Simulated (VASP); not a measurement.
# MgO (Immm) in VASP: single point with LDA

Aim: the single point of MgO with LDA.

Everything below comes from runs of VASP 6.6.1. Logs are shortened: lines on timing, memory, paths and dates and some standing lists are left out, and cuts for length are marked.

## 1. The cell of the first run

Symmetry: Immm, No. 71, orthorhombic system. Conventional cell: a = 2.937 Å, b = 3.027 Å, c = 4.217 Å, α = 90.00°, β = 90.00°, γ = 90.00°. Mg (site symmetry mmm) has 6 O at 2.11 Å within 2.8 Å. Within 2.8 Å of O (site symmetry mmm) lie 6 Mg at 2.11 Å.

## 2. Single point, LDA

INCAR reads:

```
  ALGO = Normal
  EDIFF = 1E-6
  ENCUT = 840
  GGA = CA
  GGA_COMPAT = False
  ISIF = 2
  ISMEAR = -1
  LASPH = True
  LCHARG = False
  LREAL = False
  LWAVE = False
  NBANDS = 15
  NELM = 120
  PREC = Accurate
  SIGMA = 0.02
```

KPOINTS reads:

```
k-points
0
Gamma
  8 8 8
```

POSCAR reads:

```
MgO
1.0
   -0.0316275000      2.1085000000      2.1085000000
    2.1085000000     -0.0316275000      2.1085000000
    2.0768725000      2.0768725000      0.0000000000
Mg O
1 1
Direct
    0.0000000000      0.0000000000      0.0000000000
    0.5000000000      0.5000000000      0.5000000000
```

Potentials or basis: VASP PAW LDA potentials, release 64 (Mg_sv, O).

Started as:

```console
$ cat potpaw_LDA.64/Mg_sv/POTCAR potpaw_LDA.64/O/POTCAR > POTCAR
$ mpirun -np 1 vasp_std > vasp.out
```

OUTCAR:

```text
EDIFF = 1E-6
   ENCUT = 840
   GGA = CA
   ISIF = 2
   ISMEAR = -1
   LASPH = True
   LREAL = False
   NELM = 120
   PREC = Accurate

 ion  position               nearest neighbor table
   1  0.000  0.000  0.000-   2 2.11   2 2.11   2 2.11   2 2.11   2 2.11   2 2.11
   2  0.500  0.500  0.500-   1 2.11   1 2.11   1 2.11   1 2.11   1 2.11   1 2.11

  LATTYP: Found a body centered orthorhombic cell.
 ALAT       =     2.9371412568
 B/A-ratio  =     1.0304568528
 C/A-ratio  =     1.4357498095

  Lattice vectors:

 A1 = (   0.0316275000,  -2.1085000000,  -2.1085000000)
 A2 = (  -0.0316275000,   2.1085000000,  -2.1085000000)
 A3 = (   2.1085000000,  -0.0316275000,   2.1085000000)

Analysis of symmetry for initial positions (statically):
=====================================================================
 Subroutine PRICEL returns:
 Original cell was already a primitive cell.

 Routine SETGRP: Setting up the symmetry group for a
 body centered orthorhombic supercell.

 Subroutine GETGRP returns: Found  8 space group operations
 (whereof  8 operations were pure point group operations)
 out of a pool of  8 trial point group operations.

The static configuration has the point symmetry D_2h.

Analysis of symmetry for dynamics (positions and initial velocities):
=====================================================================
 Subroutine PRICEL returns:
 Original cell was already a primitive cell.

 Routine SETGRP: Setting up the symmetry group for a
 body centered orthorhombic supercell.

 Subroutine GETGRP returns: Found  8 space group operations
 (whereof  8 operations were pure point group operations)
 out of a pool of  8 trial point group operations.

The dynamic configuration has the point symmetry D_2h.

 Subroutine INISYM returns: Found  8 space group operations
 (whereof  8 operations are pure point group operations),
 and found     1 'primitive' translations

----------------------------------------------------------------------------------------

                                     Primitive cell

  volume of cell :      18.7436

  direct lattice vectors                    reciprocal lattice vectors
    -0.031627500  2.108500000  2.108500000    -0.233630940  0.233630940  0.237135404
     2.108500000 -0.031627500  2.108500000     0.233630940 -0.233630940  0.237135404
     2.076872500  2.076872500  0.000000000     0.240746603  0.240746603 -0.237135404

  length of vectors
     2.982037022  2.982037022  2.937141257     0.406694028  0.406694028  0.414910899

  position of ions in fractional coordinates (direct lattice)
     0.000000000  0.000000000  0.000000000
     0.500000000  0.500000000  0.500000000

  ion indices of the primitive-cell ions
   primitive index   ion index
                 1           1
                 2           2

----------------------------------------------------------------------------------------

 KPOINTS: k-points

Automatic generation of k-mesh.
 Grid dimensions read from file:
 generate k-points for:    8    8    8

 Generating k-lattice:

  Cartesian coordinates                     Fractional coordinates (reciprocal lattice)
    -0.029203868  0.029203868  0.029641926     0.125000000 -0.000000000  0.000000000
     0.029203868 -0.029203868  0.029641926    -0.000000000  0.125000000  0.000000000
     0.030093325  0.030093325 -0.029641926     0.000000000  0.000000000  0.125000000

  Length of vectors
     0.050836754  0.050836754  0.051863862

  Shift w.r.t. Gamma in fractional coordinates (k-lattice)
     0.000000000  0.000000000  0.000000000

 Subroutine IBZKPT returns following result:
 ===========================================

 Found     95 irreducible k-points:

 Following reciprocal coordinates:
            Coordinates               Weight
  0.000000  0.000000  0.000000      1.000000
  0.125000  0.000000  0.000000      4.000000
  0.250000  0.000000  0.000000      4.000000
  0.375000  0.000000  0.000000      4.000000
  0.500000  0.000000  0.000000      2.000000
  0.125000  0.125000  0.000000      2.000000
[... 16 lines left out ...]
  0.125000  0.000000  0.125000      4.000000
  0.250000  0.000000  0.125000      8.000000
 [... further k-points ...]
   k-points           NKPTS =     95   k-points in BZ     NKDIM =     95   number of bands    NBANDS=     15
   number of dos      NEDOS =    301   number of ions     NIONS =      2
   total plane-waves  NPLWV =  21952
   dimension x,y,z NGX =    28 NGY =   28 NGZ =   28
   dimension x,y,z NGXF=    56 NGYF=   56 NGZF=   56
   ions per type =               1   1
   NGX,Y,Z   is equivalent  to a cutoff of  15.61, 15.61, 15.85 a.u.
   NGXF,Y,Z  is equivalent  to a cutoff of  31.22, 31.22, 31.70 a.u.
 SYSTEM =  unknown system
   PREC   = accura    normal or accurate (medium, high low for compatibility)
   ISTART =      0    job   : 0-new  1-cont  2-samecut
   ICHARG =      2    charge: 1-file 2-atom 10-const
   ISPIN  =      1    spin polarized calculation?
   LNONCOLLINEAR =      F non collinear calculations
   LSORBIT =      F    spin-orbit coupling
   LASPH  =      T    aspherical Exc in radial PAW
   ENCUT  =  840.0 eV  61.74 Ry    7.86 a.u.   7.05  7.05  6.94*2*pi/ulx,y,z
   NELM   =    120;   NELMIN=  2; NELMDL= -5     # of ELM steps
   EDIFF  = 0.1E-05   stopping-criterion for ELM
   LREAL  =      F    real-space projection
   EDIFFG = 0.1E-04   stopping-criterion for IOM
   NSW    =      0    number of steps for IOM
   IBRION =     -1    ionic relax: 0-MD 1-quasi-New 2-CG
   NFREE  =      0    steps in history (QN), initial steepest desc. (CG)
   ISIF   =      2    stress and relaxation
   ISYM   =      2    0-nonsym 1-usesym 2-fastsym
   POTIM  = 0.5000    time-step for ionic-motion
   TEBEG  =    0.0;   TEEND  =   0.0 temperature during run
   PSTRESS=    0.0 pullay stress
   NELECT =      16.0000    total number of electrons
   NUPDOWN=      -1.0000    fix difference up-down
   EMIN   =  10.00;   EMAX   =-10.00  energy-range for DOS
   EFERMI =   0.00;   METHOD = LEGACY
   ISMEAR =    -1;   SIGMA  =   0.02  broadening in eV -4-tet -1-fermi 0-gaus
   EFERMI_NEDOS =   21; number of points for ismear=-14 and -15
   IALGO  =     38    algorithm
   IMIX   =      4    mixing-type and parameters
     AMIX     =   0.40;   BMIX     =  1.00
     AMIX_MAG =   1.60;   BMIX_MAG =  1.00
  volume/ion in A,a.u.               =       9.37        63.24
  Fermi-wavevector in a.u.,A,eV,Ry     =   1.552973  2.934693 32.813496  2.411724
  Thomas-Fermi vector in A             =   2.657271
   LORBIT       =      0    0 simple, 1 ext, 2 COOP (PROOUT), +10 PAW based schemes
   GGA     = CA    functional components
   LHFCALC =     F    Hartree Fock is set to
   AEXX    =    0.0000 exact exchange contribution
   IVDW    =     0    specifies the selected vdW correction
   LEPSILON=     F    determine dielectric tensor
   LRPA    =     F    only Hartree local field effects (RPA)
 non-spin polarized calculation
  energy-cutoff  :      840.00
  volume of cell :       18.74
 maximum number of plane-waves:      1053
   NGX = 15   NGY = 15   NGZ = 13

 number of electron      15.9999999 magnetization

 Free energy of the ion-electron system (eV)
  ---------------------------------------------------
  ext. energy  EPLUGINS =         0.00000000
  ---------------------------------------------------
  free energy    TOTEN  =       -13.21494093 eV

  energy without entropy =      -13.21494093  energy(sigma->0) =      -13.21494093

 E-fermi :   3.1832     XC(G=0): -11.9164

 val. band max:        2.6752241285   @ k =   0.0000   0.0000   0.0000
 cond. band min:       7.1843023250   @ k =   0.0000   0.0000   0.0000
 fundamental gap:      4.5090781965
 Fermi energy:         3.1831645384

 k-point     1 :       0.0000    0.0000    0.0000
  band No.  band energies     occupation
      1     -68.7945      2.00000
      2     -36.2612      2.00000
      3     -36.2559      2.00000
      4     -36.2509      2.00000
      5     -14.4087      2.00000
      6       2.4483      2.00000
      7       2.5561      2.00000
      8       2.6752      2.00000
      9       7.1843      0.00000
     10      17.6415      0.00000
     11      18.0829      0.00000
     12      18.5119      0.00000
     13      22.0683      0.00000
     14      23.7217      0.00000
     15      23.7374      0.00000

 k-point     2 :       0.1250    0.0000    0.0000
  band No.  band energies     occupation
      1     -68.7933      2.00000
      2     -36.2662      2.00000
      3     -36.2626      2.00000
      4     -36.2546      2.00000
      5     -14.2395      2.00000
      6       1.5232      2.00000
      7       2.4236      2.00000
      8       2.5729      2.00000
      9       8.0902      0.00000
     10      16.2515      0.00000
     11      18.3131      0.00000
     12      18.8509      0.00000
     13      22.6775      0.00000
     14      22.8813      0.00000
     15      24.2025      0.00000

 k-point     3 :       0.2500    0.0000    0.0000
  band No.  band energies     occupation
      1     -68.7903      2.00000
      2     -36.2968      2.00000
      3     -36.2660      2.00000
      4     -36.2576      2.00000
      5     -13.7996      2.00000
      6      -0.1933      2.00000
      7       2.1964      2.00000
      8       2.3366      2.00000
      9       9.5316      0.00000
     10      14.7834      0.00000
     11      18.8798      0.00000
     12      19.2779      0.00000
     13      22.1492      0.00000
     14      22.6118      0.00000
     15      24.3006      0.00000

 k-point     4 :       0.3750    0.0000    0.0000
  band No.  band energies     occupation
      1     -68.7873      2.00000
      2     -36.3274      2.00000
      3     -36.2693      2.00000
      4     -36.2603      2.00000
      5     -13.3026      2.00000
      6      -1.6161      2.00000
      7       1.9837      2.00000
      8       2.1140      2.00000
      9      10.2678      0.00000
     10      14.5611      0.00000
     11      18.7698      0.00000
     12      19.0729      0.00000
     13      23.2885      0.00000
     14      23.5875      0.00000
     15      23.9409      0.00000
[... 307 lines left out ...]
 k-point    22 :       0.0000    0.0000    0.1250
  band No.  band energies     occupation
      1     -68.7931      2.00000
      2     -36.2739      2.00000
      3     -36.2587      2.00000
      4     -36.2522      2.00000
      5     -14.2304      2.00000
      6       1.6663      2.00000
      7       2.3413      2.00000
      8       2.4855      2.00000
      9       8.0907      0.00000
     10      16.5793      0.00000
     11      18.0139      0.00000
     12      18.5714      0.00000
     13      22.5954      0.00000
     14      22.7621      0.00000
     15      24.1475      0.00000

 k-point    23 :       0.1250    0.0000    0.1250
  band No.  band energies     occupation
      1     -68.7928      2.00000
      2     -36.2719      2.00000
      3     -36.2603      2.00000
      4     -36.2572      2.00000
      5     -14.1802      2.00000
      6       1.5086      2.00000
      7       2.3214      2.00000
      8       2.3356      2.00000
      9       8.3844      0.00000
     10      15.8953      0.00000
     11      18.5909      0.00000
     12      18.6042      0.00000
     13      21.0424      0.00000
     14      24.2017      0.00000
     15      25.2174      0.00000

 k-point    24 :       0.2500    0.0000    0.1250
  band No.  band energies     occupation
      1     -68.7904      2.00000
      2     -36.2875      2.00000
      3     -36.2684      2.00000
      4     -36.2625      2.00000
      5     -13.8410      2.00000
      6       0.2386      2.00000
      7       2.0517      2.00000
      8       2.1430      2.00000
      9       9.6709      0.00000
     10      14.5486      0.00000
     11      18.7821      0.00000
     12      19.1193      0.00000
     13      20.3316      0.00000
     14      24.1176      0.00000
     15      26.4290      0.00000

 [... further k-points ...]

------------------------ aborting loop because EDIFF is reached ----------------------------------------

  FORCE on cell =-STRESS in cart. coord.  units (eV):
  Direction    XX          YY          ZZ          XY          YZ          ZX
  --------------------------------------------------------------------------------------
  -------------------------------------------------------------------------------------
  Total       -0.6980294     -0.6980294     -0.7198062      0.5112973      0.0000000      0.0000000
  in kB      -59.6665931    -59.6665931    -61.5280423     43.7049889      0.0000000      0.0000000
  external PRESSURE =     -60.2870762 kB  Pullay stress =       0.0000000 kB

 VOLUME and BASIS-vectors are now :
 -----------------------------------------------------------------------------
  energy-cutoff  :      840.00
  volume of cell :       18.74
      direct lattice vectors                 reciprocal lattice vectors
    -0.031627500  2.108500000  2.108500000    -0.233630940  0.233630940  0.237135404
     2.108500000 -0.031627500  2.108500000     0.233630940 -0.233630940  0.237135404
     2.076872500  2.076872500  0.000000000     0.240746603  0.240746603 -0.237135404

 POSITION                                       TOTAL-FORCE (eV/Angst)
 -----------------------------------------------------------------------------------
      0.00000      0.00000      0.00000         0.000000      0.000000      0.000000
      2.07687      2.07687      2.10850         0.000000     -0.000000     -0.000000
 -----------------------------------------------------------------------------------
    total drift:                                0.000000      0.000000      0.000000

  FREE ENERGIE OF THE ION-ELECTRON SYSTEM (eV)
  ---------------------------------------------------
  free  energy   TOTEN  =       -13.2149409347 eV

  energy  without entropy=      -13.2149409347  energy(sigma->0) =      -13.21494093
```

Wall time 16 s (1 thread of Intel Xeon 6975P-C (Granite Rapids), shared host); peak memory 0.17 GiB.

Results:

```
Free energy            : -13.2149 eV
Pressure               : -6.0 GPa
Band gap on the k mesh : 4.51 eV
```

Stress tensor (GPa, compression positive):
```
-5.97  4.37  0.00
 4.37 -5.97  0.00
 0.00  0.00 -6.15
```

Levels at points of the mesh, in eV from the valence-band top:
```tsv
k point	band 6	band 7	band 8	band 9	band 10	band 11
(0.00, 0.00, 0.00)	-0.23	-0.12	0.00	4.51	14.97	15.41
(0.50, 0.00, 0.00)	-4.85	-0.78	-0.65	7.70	12.09	15.94
(0.50, 0.50, 0.00)	-4.22	-1.66	-1.29	8.64	9.72	12.74
(0.00, 0.00, 0.50)	-4.74	-0.90	-0.79	7.50	12.41	15.51
(0.50, 0.00, 0.50)	-4.22	-1.48	-1.47	8.78	9.58	12.73
```

Caveat: the cell stands under tension.
